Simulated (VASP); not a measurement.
# WC in VASP: a series of runs

WC is run at these levels: PBE; tasks: single point.

Everything below comes from runs of VASP 6.6.1. Logs are shortened: lines on timing, memory, paths and dates and some standing lists are left out, and cuts for length are marked.

### 1 The cell of the first run

The cell holds a slab with vacuum, 16 atoms: a = 5.731 Å, b = 5.731 Å, c = 17.216 Å, α = 90.00°, β = 90.00°, γ = 120.00°.

### 2 Single point, PBE

INCAR

```
SYSTEM = WC
PREC = Accurate ; ENCUT = 520
EDIFF = 1E-6 ; ISMEAR = -1
SIGMA = 0.15 ; LREAL = Auto
LASPH = .TRUE. ; NELM = 60
ALGO = Normal ; ISIF = 2
LWAVE = .FALSE. ; LCHARG = .TRUE.
GGA = PE ; LELF = .TRUE.
LVHAR = .TRUE. ; NBANDS = 86
```

KPOINTS

```
regular mesh
0
G
  2 2 1
  0 0 0
```

POSCAR

```
WC
1.0
    5.7308600000      0.0000000000      0.0000000000
   -2.8654300000      4.9630700000      0.0000000000
    0.0000000000      0.0000000000     17.2163950000
W C
8 8
Direct
    0.0000000000      0.0000000000      0.0580841692
   -0.0144412100     -0.0049767583      0.2229967423
   -0.0000009086      0.4999929479      0.0580841692
    0.0031133509      0.5132710198      0.2329523689
    0.4999947652      0.0000000000      0.0580841692
    0.5045898684     -0.0075961048      0.2325632050
    0.4999938565      0.4999929479      0.0580841692
    0.5096394017      0.4929005636      0.2267315544
    0.3401319197      0.1552466518      0.1394426650
    0.3330322691      0.1722119575      0.2867673517
    0.3311857673      0.6686184156      0.1315025590
    0.3212477759      0.6507665618      0.2961072861
    0.8227763248      0.1653210614      0.1311424372
    0.8133085923      0.1686859142      0.2972050769
    0.8438229711      0.6786525276      0.1431426265
    0.8323958864      0.7029117059      0.3027463066
```

Potentials or basis: VASP PAW PBE potentials, release 64 (W_sv, C).

Launch:

```
cat potpaw_PBE.64/W_sv/POTCAR potpaw_PBE.64/C/POTCAR > POTCAR
mpirun -np 1 vasp_std > vasp.out
```

OUTCAR:

```text
SYSTEM = WC
   PREC = Accurate
   ENCUT = 520
   EDIFF = 1E-6
   ISMEAR = -1
   LREAL = Auto
   LASPH = .TRUE.
   NELM = 60
   ISIF = 2
   GGA = PE

 ion  position               nearest neighbor table
   1  0.000  0.000  0.058-  13 2.12  15 2.17   9 2.20   2 2.84   3 2.87   7 2.87   5 2.87   5 2.87
                             3 2.87   7 2.87
   2  0.986  0.995  0.223-  16 2.00  10 2.04  15 2.09  14 2.14   9 2.28  13 2.29   6 2.75   8 2.81
                             4 2.82   1 2.84   4 2.93   8 2.93   6 2.99
   3  1.000  0.500  0.058-  11 2.07  13 2.08  15 2.22   1 2.87   7 2.87   5 2.87   5 2.87   7 2.87
                             1 2.87   4 3.01
   4  0.003  0.513  0.233-  12 1.92  14 2.04  16 2.16  15 2.23  11 2.39  13 2.46   8 2.77   6 2.81
                             2 2.82   6 2.92   2 2.93   8 2.96   3 3.01
   5  0.500  0.000  0.058-  13 2.04  11 2.07   9 2.10   7 2.87   1 2.87   3 2.87   3 2.87   1 2.87
                             7 2.87   6 3.00
   6  0.505  0.992  0.233-  14 1.90  10 1.98  12 2.02   9 2.28  13 2.36  11 2.37   2 2.75   4 2.81
                             8 2.86   8 2.88   4 2.92   2 2.99   5 3.00
   7  0.500  0.500  0.058-  11 2.10   9 2.21  15 2.25   1 2.87   5 2.87   3 2.87   3 2.87   5 2.87
                             1 2.87   8 2.90
   8  0.510  0.493  0.227-  10 1.90  16 2.09  12 2.09  15 2.20   9 2.25  11 2.40   4 2.77   2 2.81
                             6 2.86   6 2.88   7 2.90   2 2.93   4 2.96
   9  0.340  0.155  0.139-   5 2.10   1 2.20   7 2.21   8 2.25   2 2.28   6 2.28
  10  0.333  0.172  0.287-   8 1.90   6 1.98   2 2.04
  11  0.331  0.669  0.132-   3 2.07   5 2.07   7 2.10   6 2.37   4 2.39   8 2.40
  12  0.321  0.651  0.296-   4 1.92   6 2.02   8 2.09
  13  0.823  0.165  0.131-   5 2.04   3 2.08   1 2.12   2 2.29   6 2.36   4 2.46
  14  0.813  0.169  0.297-   6 1.90   4 2.04   2 2.14
  15  0.844  0.679  0.143-   2 2.09   1 2.17   8 2.20   3 2.22   4 2.23   7 2.25
  16  0.832  0.703  0.303-   2 2.00   8 2.09   4 2.16

  LATTYP: Found a hexagonal cell.
 ALAT       =     5.7308600000
 C/A-ratio  =     3.0041555718

  Lattice vectors:

 A1 = (   5.7308600000,   0.0000000000,   0.0000000000)
 A2 = (  -2.8654300000,   4.9630700000,   0.0000000000)
 A3 = (   0.0000000000,   0.0000000000,  17.2163950000)

Analysis of symmetry for initial positions (statically):
=====================================================================
 Subroutine PRICEL returns:
 Original cell was already a primitive cell.

 Routine SETGRP: Setting up the symmetry group for a
 hexagonal supercell.

 Subroutine GETGRP returns: Found  1 space group operations
 (whereof  1 operations were pure point group operations)
 out of a pool of 24 trial point group operations.

The static configuration has the point symmetry C_1 .

Analysis of symmetry for dynamics (positions and initial velocities):
=====================================================================
 Subroutine PRICEL returns:
 Original cell was already a primitive cell.

 Routine SETGRP: Setting up the symmetry group for a
 hexagonal supercell.

 Subroutine GETGRP returns: Found  1 space group operations
 (whereof  1 operations were pure point group operations)
 out of a pool of 24 trial point group operations.

The dynamic configuration has the point symmetry C_1 .

 Subroutine INISYM returns: Found  1 space group operations
 (whereof  1 operations are pure point group operations),
 and found     1 'primitive' translations

----------------------------------------------------------------------------------------

                                     Primitive cell

  volume of cell :     489.6801

  direct lattice vectors                    reciprocal lattice vectors
     5.730860000  0.000000000  0.000000000     0.174493880  0.100744096  0.000000000
    -2.865430000  4.963070000  0.000000000     0.000000000  0.201488192  0.000000000
     0.000000000  0.000000000 17.216395000     0.000000000  0.000000000  0.058084169

  length of vectors
     5.730860000  5.730859701 17.216395000     0.201488181  0.201488192  0.058084169

  position of ions in fractional coordinates (direct lattice)
     0.000000000  0.000000000  0.058084169
     0.985558790  0.995023242  0.222996742
     0.999999091  0.499992948  0.058084169
     0.003113351  0.513271020  0.232952369
     0.499994765  0.000000000  0.058084169
     0.504589868  0.992403895  0.232563205
[... 8 lines left out ...]
     0.843822971  0.678652528  0.143142627
     0.832395886  0.702911706  0.302746307

  ion indices of the primitive-cell ions
   primitive index   ion index
                 1           1
                 2           2
                 3           3
                 4           4
                 5           5
                 6           6
[... 8 lines left out ...]
                15          15
                16          16

----------------------------------------------------------------------------------------

 KPOINTS: regular mesh

Automatic generation of k-mesh.
 Grid dimensions read from file:
 generate k-points for:    2    2    1

 Generating k-lattice:

  Cartesian coordinates                     Fractional coordinates (reciprocal lattice)
     0.087246940  0.050372048  0.000000000     0.500000000  0.000000000  0.000000000
     0.000000000  0.100744096  0.000000000     0.000000000  0.500000000  0.000000000
     0.000000000  0.000000000  0.058084169     0.000000000  0.000000000  1.000000000

  Length of vectors
     0.100744091  0.100744096  0.058084169

  Shift w.r.t. Gamma in fractional coordinates (k-lattice)
     0.000000000  0.000000000  0.000000000

 Subroutine IBZKPT returns following result:
 ===========================================

 Found      4 irreducible k-points:

 Following reciprocal coordinates:
            Coordinates               Weight
  0.000000  0.000000  0.000000      1.000000
  0.500000 -0.000000  0.000000      1.000000
  0.000000  0.500000  0.000000      1.000000
  0.500000  0.500000  0.000000      1.000000
   k-points           NKPTS =      4   k-points in BZ     NKDIM =      4   number of bands    NBANDS=     86
   number of dos      NEDOS =    301   number of ions     NIONS =     16
   total plane-waves  NPLWV = 294912
   dimension x,y,z NGX =    48 NGY =   48 NGZ =  128
   dimension x,y,z NGXF=    96 NGYF=   96 NGZF=  256
   ions per type =               8   8
   NGX,Y,Z   is equivalent  to a cutoff of  13.92, 13.92, 12.36 a.u.
   NGXF,Y,Z  is equivalent  to a cutoff of  27.85, 27.85, 24.72 a.u.
 SYSTEM =  WC
   PREC   = accura    normal or accurate (medium, high low for compatibility)
   ISTART =      0    job   : 0-new  1-cont  2-samecut
   ICHARG =      2    charge: 1-file 2-atom 10-const
   ISPIN  =      1    spin polarized calculation?
   LNONCOLLINEAR =      F non collinear calculations
   LSORBIT =      F    spin-orbit coupling
   LASPH  =      T    aspherical Exc in radial PAW
   ENCUT  =  520.0 eV  38.22 Ry    6.18 a.u.  10.66 10.66 32.01*2*pi/ulx,y,z
   NELM   =     60;   NELMIN=  2; NELMDL= -5     # of ELM steps
   EDIFF  = 0.1E-05   stopping-criterion for ELM
   LREAL  =      T    real-space projection
   EDIFFG = 0.1E-04   stopping-criterion for IOM
   NSW    =      0    number of steps for IOM
   IBRION =     -1    ionic relax: 0-MD 1-quasi-New 2-CG
   NFREE  =      0    steps in history (QN), initial steepest desc. (CG)
   ISIF   =      2    stress and relaxation
   ISYM   =      2    0-nonsym 1-usesym 2-fastsym
   POTIM  = 0.5000    time-step for ionic-motion
   TEBEG  =    0.0;   TEEND  =   0.0 temperature during run
   PSTRESS=    0.0 pullay stress
   NELECT =     144.0000    total number of electrons
   NUPDOWN=      -1.0000    fix difference up-down
   EMIN   =  10.00;   EMAX   =-10.00  energy-range for DOS
   EFERMI =   0.00;   METHOD = LEGACY
   ISMEAR =    -1;   SIGMA  =   0.15  broadening in eV -4-tet -1-fermi 0-gaus
   EFERMI_NEDOS =   21; number of points for ismear=-14 and -15
   IALGO  =     38    algorithm
   IMIX   =      4    mixing-type and parameters
     AMIX     =   0.40;   BMIX     =  1.00
     AMIX_MAG =   1.60;   BMIX_MAG =  1.00
  volume/ion in A,a.u.               =      30.61       206.53
  Fermi-wavevector in a.u.,A,eV,Ry     =   1.088658  2.057266 16.125306  1.185177
  Thomas-Fermi vector in A             =   2.224844
   LORBIT       =      0    0 simple, 1 ext, 2 COOP (PROOUT), +10 PAW based schemes
   GGA     = PE    functional components
   LHFCALC =     F    Hartree Fock is set to
   AEXX    =    0.0000 exact exchange contribution
   IVDW    =     0    specifies the selected vdW correction
   LEPSILON=     F    determine dielectric tensor
   LRPA    =     F    only Hartree local field effects (RPA)
 non-spin polarized calculation
  energy-cutoff  :      520.00
  volume of cell :      489.68
 maximum number of plane-waves:     13241
 NGX is ok and might be reduce to    48

 number of electron     143.9999992 magnetization

 Free energy of the ion-electron system (eV)
  ---------------------------------------------------
  ext. energy  EPLUGINS =         0.00000000
  ---------------------------------------------------
  free energy    TOTEN  =      -161.30957742 eV

  energy without entropy =     -160.82414709  energy(sigma->0) =     -161.06686225

 E-fermi :   0.2327     XC(G=0):  -5.8081

 val. band max:        0.2246804911   @ k =   0.5000  -0.0000   0.0000
 cond. band min:       0.3150301822   @ k =   0.0000   0.5000   0.0000
 fundamental gap:      0.0903496911
 Fermi energy:         0.2326640059

 k-point     1 :       0.0000    0.0000    0.0000
  band No.  band energies     occupation
      1     -73.8120      2.00000
      2     -73.7551      2.00000
      3     -73.7474      2.00000
      4     -73.7117      2.00000
      5     -73.5736      2.00000
      6     -73.4980      2.00000
[... 76 lines left out ...]
     83       3.0578      0.00000
     84       3.5323      0.00000

 k-point     2 :       0.5000   -0.0000    0.0000
  band No.  band energies     occupation
      1     -73.7853      2.00000
      2     -73.7757      2.00000
      3     -73.7492      2.00000
      4     -73.7161      2.00000
      5     -73.5605      2.00000
      6     -73.4999      2.00000
[... 76 lines left out ...]
     83       2.2635      0.00000
     84       2.4310      0.00000

 k-point     3 :       0.0000    0.5000    0.0000
  band No.  band energies     occupation
      1     -73.7889      2.00000
      2     -73.7672      2.00000
      3     -73.7550      2.00000
      4     -73.7151      2.00000
      5     -73.5608      2.00000
      6     -73.4986      2.00000
[... 76 lines left out ...]
     83       2.2623      0.00000
     84       2.3563      0.00000

 k-point     4 :       0.5000    0.5000    0.0000
  band No.  band energies     occupation
      1     -73.7830      2.00000
      2     -73.7788      2.00000
      3     -73.7482      2.00000
      4     -73.7163      2.00000
      5     -73.5611      2.00000
      6     -73.4968      2.00000
[... 76 lines left out ...]
     83       2.3598      0.00000
     84       2.4762      0.00000
 [bands above 84 left out]

------------------------ aborting loop because EDIFF is reached ----------------------------------------

  FORCE on cell =-STRESS in cart. coord.  units (eV):
  Direction    XX          YY          ZZ          XY          YZ          ZX
  --------------------------------------------------------------------------------------
  -------------------------------------------------------------------------------------
  Total       17.1166628     18.2785954     -4.7272701      1.5948861     -0.3498811      2.3606932
  in kB       56.0037695     59.8054804    -15.4670888      5.2182856     -1.1447711      7.7239191
  external PRESSURE =      33.4473870 kB  Pullay stress =       0.0000000 kB

 VOLUME and BASIS-vectors are now :
 -----------------------------------------------------------------------------
  energy-cutoff  :      520.00
  volume of cell :      489.68
      direct lattice vectors                 reciprocal lattice vectors
     5.730860000  0.000000000  0.000000000     0.174493880  0.100744096  0.000000000
    -2.865430000  4.963070000  0.000000000     0.000000000  0.201488192  0.000000000
     0.000000000  0.000000000 17.216395000     0.000000000  0.000000000  0.058084169

 POSITION                                       TOTAL-FORCE (eV/Angst)
 -----------------------------------------------------------------------------------
      0.00000      0.00000      1.00000         0.252984      0.016700      0.410582
      2.79693      4.93837      3.83920         1.239923      2.253814      2.474978
      4.29816      2.48150      1.00000        -0.359209      0.278520      0.711220
     -1.45290      2.54740      4.01060        -0.246696     -1.697350     -0.779837
      2.86540      0.00000      1.00000        -0.470336     -0.155410     -0.065678
      0.04807      4.92537      4.00390        -1.648692     -0.311609     -2.220099
[... 8 lines left out ...]
      2.89120      3.36820      2.46440        -0.104782     -1.113540     -2.385562
      2.75620      3.48860      5.21220         0.793501     -1.451985     -1.799288
 -----------------------------------------------------------------------------------
    total drift:                                0.012323     -0.004451     -0.018709

  FREE ENERGIE OF THE ION-ELECTRON SYSTEM (eV)
  ---------------------------------------------------
  free  energy   TOTEN  =      -161.3095774195 eV

  energy  without entropy=     -160.8241470871  energy(sigma->0) =     -161.06686225
```

Run time: 5.6 min. Hardware: 1 thread of Intel Xeon 6975P-C (Granite Rapids), shared host; peak memory 0.63 GiB.

Results:

| Quantity | Value |
| --- | --- |
| Free energy | -161.3096 eV |
| Largest force | 3.570 eV/Å |
| Band gap on the k mesh | zero (bands 72 and 73 overlap by 0.50 eV) |

Forces in eV/Å, atoms in the order of the input:
```
W    0.253  0.017  0.411
W    1.240  2.254  2.475
W   -0.359  0.279  0.711
W   -0.247 -1.697 -0.780
W   -0.470 -0.155 -0.066
W   -1.649 -0.312 -2.220
W    0.292 -0.248  0.845
W   -2.226  1.891  0.282
C   -0.789  0.751 -1.238
C   -0.586 -1.298  1.695
C    0.535 -0.614  0.923
C    0.824  0.691  0.080
C    1.079  0.214  1.106
C    1.414  0.794 -0.039
C   -0.105 -1.114 -2.386
C    0.794 -1.452 -1.799
```

Caveat: the k points lie up to 0.63 Å⁻¹ apart; there is no dipole correction, which matters where the two faces differ; spin-orbit coupling is left out, which moves the levels of the heavy elements.

### 3 Single point, PBE

INCAR

```
SYSTEM = WC
PREC = Accurate
ENCUT = 520
EDIFF = 1E-6
ISMEAR = -1
SIGMA = 0.15
LREAL = Auto
LASPH = .True.
NELM = 60
ALGO = Normal
ISIF = 2
LWAVE = .False.
LCHARG = .False.
GGA = PE
NBANDS = 86
```

KPOINTS

```
regular mesh
0
Gamma
  2 2 1
  0 0 0
```

POSCAR

```
WC
1.0
    5.7308600000      0.0000000000      0.0000000000
   -2.8654300000      4.9630700000      0.0000000000
    0.0000000000      0.0000000000     17.2163950000
W C
8 8
Direct
    0.0000000000      0.0000000000      0.0580841692
    0.0334412298      0.0040297638      0.2280442567
   -0.0000009086      0.4999929479      0.0580841692
    0.0192472934      0.5168172119      0.2246869917
    0.4999947652      0.0000000000      0.0580841692
    0.5188502307      0.0019745843      0.2257441236
    0.4999938565      0.4999929479      0.0580841692
    0.5291125075      0.5044861346      0.2213994277
    0.3566075316      0.1879884829      0.1338898184
    0.3653510130      0.1571406408      0.2955148276
    0.3249978863      0.6684572251      0.1315374095
    0.3858872114      0.6803047307      0.2950617711
    0.8329165136      0.1764230607      0.1397795532
    0.8426161042      0.1249428277      0.2936038584
    0.8383725642      0.6891097647      0.1327397518
    0.8636670667      0.6517538540      0.2927848716
```

Potentials or basis: VASP PAW PBE potentials, release 64 (W_sv, C).

Launch:

```
cat potpaw_PBE.64/W_sv/POTCAR potpaw_PBE.64/C/POTCAR > POTCAR
mpirun -np 1 vasp_std > vasp.out
```

It took 5.4 min on 1 thread of Intel Xeon 6975P-C (Granite Rapids), shared host; peak memory 0.63 GiB.

The run converged. Its results:

| Item | Value |
| --- | --- |
| Free energy | -161.2773 eV |
| Largest force | 4.850 eV/Å |
| Band gap on the k mesh | zero (bands 72 and 73 overlap by 0.42 eV) |

Forces in eV/Å, atoms in the order of the input:
```
W   -0.042  1.264  0.110
W   -1.148  0.572 -0.398
W   -0.164 -0.307 -0.379
W    3.719 -3.039  0.673
W    0.379  0.693 -0.240
W    0.688 -0.388  0.452
W   -0.042  0.627 -1.148
W   -1.646 -0.141  3.153
C   -0.733 -1.348 -0.044
C   -0.806  1.187 -0.758
C    0.911  0.431  0.897
C   -0.782 -1.430 -1.604
C    0.848  0.123 -1.606
C   -0.216  1.888 -0.255
C    0.953 -1.144  0.626
C   -1.917  1.013  0.521
```

Levels at points of the mesh, in eV from the Fermi level:
```
           k point  band 70  band 71  band 72  band 73  band 74  band 75
(0.00, 0.00, 0.00)     0.18     0.20     0.23     0.36     0.87     0.96
(0.50, 0.00, 0.00)    -1.16    -0.80    -0.66    -0.13     0.22     1.02
(0.00, 0.50, 0.00)    -1.18    -0.85    -0.68    -0.19    -0.14     0.95
(0.50, 0.50, 0.00)    -1.14    -0.73    -0.64     0.06     0.16     0.97
```

Caveat: the k points lie up to 0.63 Å⁻¹ apart; the atoms stand as in a frame of molecular dynamics; there is no dipole correction, which matters where the two faces differ; spin-orbit coupling is left out, which moves the levels of the heavy elements.

The gap in the log of VASP goes by the Fermi energy; the results here count the filled bands.